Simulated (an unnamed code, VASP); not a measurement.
# Two plane-wave programs on Si16Au

```xyz
17
Lattice="0.0000 5.4300 5.4300 5.4300 0.0000 5.4300 5.4300 5.4300 0.0000" Properties=species:S:1:pos:R:3 pbc="T T T"
Si   -0.1016    0.1487   -0.1538
Si    1.2820    1.5319    1.4277
Si    2.6784    2.7702    0.0326
Si    4.0897    4.1826    1.2411
Si    2.8637    0.1479    2.8121
Si    4.3158    1.5991    3.8244
Si    5.6570    2.9407    2.4828
Si    6.8982    4.1821    4.0514
Si   -0.1677    2.5461    2.8797
Si    1.2842    3.9974    3.8909
Si    2.6799    5.3935    2.6532
Si    3.9210    6.6346    4.2204
Si    2.8660    2.6120    5.2768
Si    4.2482    3.9963    6.8583
Si    5.4865    5.3921    5.4627
Si    6.8991    6.8033    6.6711
Au    2.0738    4.7874    6.0660
```

Alike in both runs: functional PBE; k mesh 2 × 2 × 2; occupations fermi-dirac, width 0.05 eV; collinear spin.

The unnamed code relaxed the structure, and its values are those at the end. VASP's run is a single point on that final structure, the one shown.

```csv
,VASP,unnamed code
version,VASP 6.6.1,unnamed code
potentials or method,"VASP PAW PBE potentials, release 64 (Si, Au)","scalar-relativistic, plane waves, PAW"
plane-wave cutoff (eV),520,420
valence electrons in the cell,75,83
```

|  | VASP | unnamed code | unnamed code less VASP |
| --- | --- | --- | --- |
| rms of the force components (eV/Å) | 0.005 | 0.004 | -0.0011 |
| net moment per atom (μB) | 0.00 | 0.00 | 0.000 |

With one functional, cell and mesh, what is left measures potentials, basis and numerics. VASP's potentials hold 75 valence electrons a cell and the unnamed code's 83, so a difference there can come from the potentials and not from the codes. The unnamed code's warnings: seeded moment not kept.

The k mesh is coarse, so the values compare programs but aren't converged. Neither program's run includes spin-orbit coupling.

How long it took:

- unnamed code: 121 s of wall time on 2 threads of an Arm Neoverse V1, started by `dft run input.yaml --threads 2 --pin off --max-ram 5120MiB --backend cpu --events-out ev --progress --plain --runs-dir out`.

Each run was timed once on a shared host, so it is rough. The unnamed code's time covers its whole relaxation, of 14 steps. The unnamed code was a development build.
